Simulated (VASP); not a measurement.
# AgHBr (P-3m1) in VASP: further runs, part 2 of 2

VASP 6.6.1.

### Step 3. Single point, PBEsol+D3(BJ)

Input file INCAR:

```
  PREC = Accurate
  ENCUT = 520
  EDIFF = 1E-7
  ISMEAR = 0
  SIGMA = 0.1
  LREAL = F
  LASPH = T
  NELM = 60
  ALGO = Normal
  ISIF = 2
  LWAVE = F
  LCHARG = F
  GGA = PS
  IVDW = 12
  NBANDS = 28
```

Input file KPOINTS:

```
Automatic mesh
0
Gamma
  12 12 4
```

Input file POSCAR:

```
AgHBr
1.0
    3.2931327086      0.0000000000      0.0000000000
   -1.6465663543      2.8519365836      0.0000000000
    0.0000000000      0.0000000000      9.7605919008
Ag H Br
2 2 2
Direct
    0.3333333333      0.6666666667      0.6439920000
    0.6666666667      0.3333333333      0.3560080000
    0.3333333333      0.6666666667      0.4416300000
    0.6666666667      0.3333333333      0.5583700000
    0.3333333333      0.6666666667      0.1688130000
    0.6666666667      0.3333333333      0.8311870000
```

Potentials or basis: VASP PAW PBE potentials, release 64 (Ag, H, Br).

Command:

```bash
$ cat potpaw_PBE.64/Ag/POTCAR potpaw_PBE.64/H/POTCAR potpaw_PBE.64/Br/POTCAR > POTCAR
$ mpirun -np 1 vasp_std > vasp.out
```

OUTCAR:

```text
PREC = Accurate
   ENCUT = 520
   EDIFF = 1E-7
   ISMEAR = 0
   LREAL = F
   LASPH = T
   NELM = 60
   ISIF = 2
   GGA = PS
   IVDW = 12
 IVDW          = 12

 ion  position               nearest neighbor table
   1  0.333  0.667  0.644-   3 1.98   4 2.08   4 2.08   4 2.08   6 2.64   6 2.64   6 2.64   2 3.39
                             2 3.39   2 3.39
   2  0.667  0.333  0.356-   4 1.98   3 2.08   3 2.08   3 2.08   5 2.64   5 2.64   5 2.64   1 3.39
                             1 3.39   1 3.39
   3  0.333  0.667  0.442-   1 1.98   2 2.08   2 2.08   2 2.08
   4  0.667  0.333  0.558-   2 1.98   1 2.08   1 2.08   1 2.08
   5  0.333  0.667  0.169-   2 2.64   2 2.64   2 2.64
   6  0.667  0.333  0.831-   1 2.64   1 2.64   1 2.64

  LATTYP: Found a hexagonal cell.
 ALAT       =     3.2931327086
 C/A-ratio  =     2.9639230376

  Lattice vectors:

 A1 = (   3.2931327086,   0.0000000000,   0.0000000000)
 A2 = (  -1.6465663543,   2.8519365836,   0.0000000000)
 A3 = (   0.0000000000,   0.0000000000,   9.7605919008)

Analysis of symmetry for initial positions (statically):
=====================================================================
 Subroutine PRICEL returns:
[... 184 lines left out ...]
 Fermi energy:         4.7542269282

 k-point     1 :       0.0000    0.0000    0.0000
  band No.  band energies     occupation
      1     -11.1167      2.00000
      2     -10.9133      2.00000
      3      -4.3663      2.00000
      4      -2.4021      2.00000
      5      -0.8094      2.00000
      6      -0.3279      2.00000
[... 733 lines left out ...]
     27      14.6697      0.00000
     28      15.0543      0.00000

 [... further k-points ...]

------------------------ aborting loop because EDIFF is reached ----------------------------------------

 Edisp (eV)   -1.50964

 E8    (eV) :    -0.9382

  FORCE on cell =-STRESS in cart. coord.  units (eV):
  Direction    XX          YY          ZZ          XY          YZ          ZX
  --------------------------------------------------------------------------------------
  -------------------------------------------------------------------------------------
  Total       4.77674     4.77674     0.23538     0.00000     0.00000     0.00000
  in kB      83.48655    83.48655     4.11386     0.00000     0.00000     0.00000
  external pressure =       57.03 kB  Pullay stress =        0.00 kB

 VOLUME and BASIS-vectors are now :
 -----------------------------------------------------------------------------
  energy-cutoff  :      520.00
  volume of cell :       91.67
      direct lattice vectors                 reciprocal lattice vectors
     3.293132709  0.000000000  0.000000000     0.303662223  0.175319466  0.000000000
    -1.646566354  2.851936584  0.000000000     0.000000000  0.350638933  0.000000000
     0.000000000  0.000000000  9.760591901     0.000000000  0.000000000  0.102452803

 POSITION                                       TOTAL-FORCE (eV/Angst)
 -----------------------------------------------------------------------------------
     -0.00000      1.90129      6.28574        -0.000000      0.000000     -1.861725
      1.64657      0.95065      3.47485         0.000000      0.000000      1.861725
     -0.00000      1.90129      4.31057        -0.000000      0.000000      0.508720
      1.64657      0.95065      5.45002         0.000000     -0.000000     -0.508720
     -0.00000      1.90129      1.64771        -0.000000      0.000000     -1.227482
      1.64657      0.95065      8.11288         0.000000     -0.000000      1.227482
 -----------------------------------------------------------------------------------
    total drift:                                0.000000     -0.000000      0.000000

  FREE ENERGIE OF THE ION-ELECTRON SYSTEM (eV)
  ---------------------------------------------------
  free  energy   TOTEN  =       -16.3559847819 eV

  energy  without entropy=      -16.3411576452  energy(sigma->0) =      -16.34857121
```

OSZICAR:

```text
N       E                     dE             d eps       ncg     rms          rms(c)
DAV:   1     0.236867206035E+03    0.23687E+03   -0.18194E+04  3864   0.125E+03
DAV:   2    -0.319789311044E+01   -0.24007E+03   -0.23005E+03  4348   0.273E+02
DAV:   3    -0.165420513088E+02   -0.13344E+02   -0.13214E+02  4596   0.623E+01
DAV:   4    -0.166702883229E+02   -0.12824E+00   -0.12817E+00  4500   0.647E+00
DAV:   5    -0.166713307389E+02   -0.10424E-02   -0.10424E-02  4556   0.596E-01    0.155E+01
DAV:   6    -0.149419685734E+02    0.17294E+01   -0.62428E+00  4484   0.308E+01    0.137E+01
DAV:   7    -0.148758421039E+02    0.66126E-01   -0.10271E+00  4348   0.836E+00    0.637E+00
DAV:   8    -0.148518196571E+02    0.24022E-01   -0.89996E-02  4504   0.196E+00    0.218E+00
DAV:   9    -0.148466341590E+02    0.51855E-02   -0.12317E-02  4444   0.965E-01    0.269E-01
DAV:  10    -0.148463961220E+02    0.23804E-03   -0.21226E-03  4240   0.400E-01    0.168E-01
DAV:  11    -0.148463683176E+02    0.27804E-04   -0.47961E-04  4464   0.123E-01    0.468E-02
DAV:  12    -0.148463494597E+02    0.18858E-04   -0.56155E-05  4416   0.542E-02    0.103E-02
DAV:  13    -0.148463495896E+02   -0.12994E-06   -0.50183E-06  4520   0.115E-02    0.806E-03
DAV:  14    -0.148463499229E+02   -0.33325E-06   -0.10658E-06  4612   0.749E-03    0.452E-03
DAV:  15    -0.148463497162E+02    0.20665E-06   -0.43315E-07  4260   0.379E-03    0.116E-03
DAV:  16    -0.148463497279E+02   -0.11650E-07   -0.30203E-08  2280   0.974E-04
   1 F= -.16355985E+02 E0= -.16348571E+02  d E =-.148271E-01
```

stdout:

```text
POSCAR found type information on POSCAR AgH Br
 POSCAR found :  3 types and       6 ions
 scaLAPACK will be used
 -----------------------------------------------------------------------------
|                                                                             |
|                                                                             |
|     You enforced a specific xc type in the INCAR file but a different       |
|     I HOPE YOU KNOW WHAT YOU ARE DOING!                                     |
|                                                                             |
 -----------------------------------------------------------------------------

 LDA part: xc-table for (Slater+PW92), standard interpolation
 POSCAR, INCAR and KPOINTS ok, starting setup
 FFT: planning ... GRIDC
 FFT: planning ... GRID_SOFT
 FFT: planning ... GRID
 WAVECAR not read
 entering main loop
```

It took 2.2 min on 1 thread of Intel Xeon Platinum 8488C (Sapphire Rapids), shared host; peak memory 0.31 GiB.

Results:

```yaml
Free_energy: -16.3560 eV
Pressure: 5.7 GPa
Largest_force: 1.862 eV/Å
Band_gap_on_the_k_mesh: zero (bands 19 and 20 overlap by 0.58 eV)
Dispersion_energy_per_atom: -0.252 eV
```

Forces in eV/Å, atoms in the order of the input:
```
Ag   0.000  0.000 -1.862
Ag   0.000  0.000  1.862
H    0.000  0.000  0.509
H    0.000  0.000 -0.509
Br   0.000  0.000 -1.227
Br   0.000  0.000  1.227
```

Levels at points of the mesh, in eV from the Fermi level:
| k point | band 17 | band 18 | band 19 | band 20 | band 21 | band 22 |
| --- | --- | --- | --- | --- | --- | --- |
| (0.00, 0.00, 0.00) | 0.15 | 0.22 | 0.22 | 0.44 | 4.67 | 4.87 |
| (0.50, 0.00, 0.00) | -1.10 | -1.03 | -0.69 | 0.17 | 2.72 | 2.83 |
| (0.00, 0.00, 0.50) | 0.14 | 0.14 | 0.24 | 0.24 | 4.32 | 5.61 |
| (0.50, 0.00, 0.50) | -0.87 | -0.85 | -0.75 | -0.35 | 3.00 | 3.15 |

Caveat: the stress differs along the axes, from 0 to 8 GPa; the PAW data sets were made with another functional, which shifts forces and pressure a little.
